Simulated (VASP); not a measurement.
A run of VASP 6.6.1 is set up as follows.

File INCAR:

```
SYSTEM = ScF3
PREC     = Accurate       ! precision mode
ENCUT    = 600            ! plane-wave cutoff, eV
EDIFF    = 1E-8           ! SCF threshold, eV
ISMEAR   = 0              ! smearing method
SIGMA    = 0.01           ! smearing width, eV
LREAL    = .False.        ! projectors in reciprocal space
LASPH    = .True.         ! aspherical terms in the spheres
NELM     = 120            ! most SCF steps
ALGO     = Normal         ! electronic algorithm
ISIF     = 2              ! what is computed and relaxed
LWAVE    = .False.        ! write WAVECAR
LCHARG   = .True.         ! write CHGCAR
IBRION   = 8              ! ionic algorithm
NSW      = 1              ! ionic steps
GGA_COMPAT= .False.
```

File KPOINTS:

```
regular mesh
0
Gamma
  4 4 4
  0 0 0
```

Contents of POSCAR:

```
ScF3
1.0
    4.0124500000      0.0000000000      0.0000000000
    0.0000000000      4.0124500000      0.0000000000
    0.0000000000      0.0000000000      4.0124500000
Sc F
1 3
Direct
    0.0000000000      0.0000000000      0.0000000000
    0.5000000000      0.0000000000      0.0000000000
    0.0000000000      0.5000000000      0.0000000000
    0.0000000000      0.0000000000      0.5000000000
```

Potentials or basis: VASP PAW LDA potentials, release 64 (Sc_sv, F).

Run with:

```sh
$ cat potpaw_LDA.64/Sc_sv/POTCAR potpaw_LDA.64/F/POTCAR > POTCAR
$ mpirun -np 1 vasp_std > vasp.out
```

Q: What does it give for the highest phonon frequency at Γ, LO-TO splitting left out?

A: 464 cm⁻¹.

Phonon frequencies in cm⁻¹ (negative: imaginary):
```tsv
q point	frequencies
(0.000, 0.000, 0.000)	0 0 0 135 135 135 196 196 196 464 464 464
```

Caveat: the k points lie up to 0.39 Å⁻¹ apart; the cell stands under pressure or tension, which shifts response properties.

The LDA phonon run behind this took 1.9 min of wall time on one MPI rank of Intel Xeon Platinum 8175M (Skylake/Cascade Lake). The host was shared with other jobs.
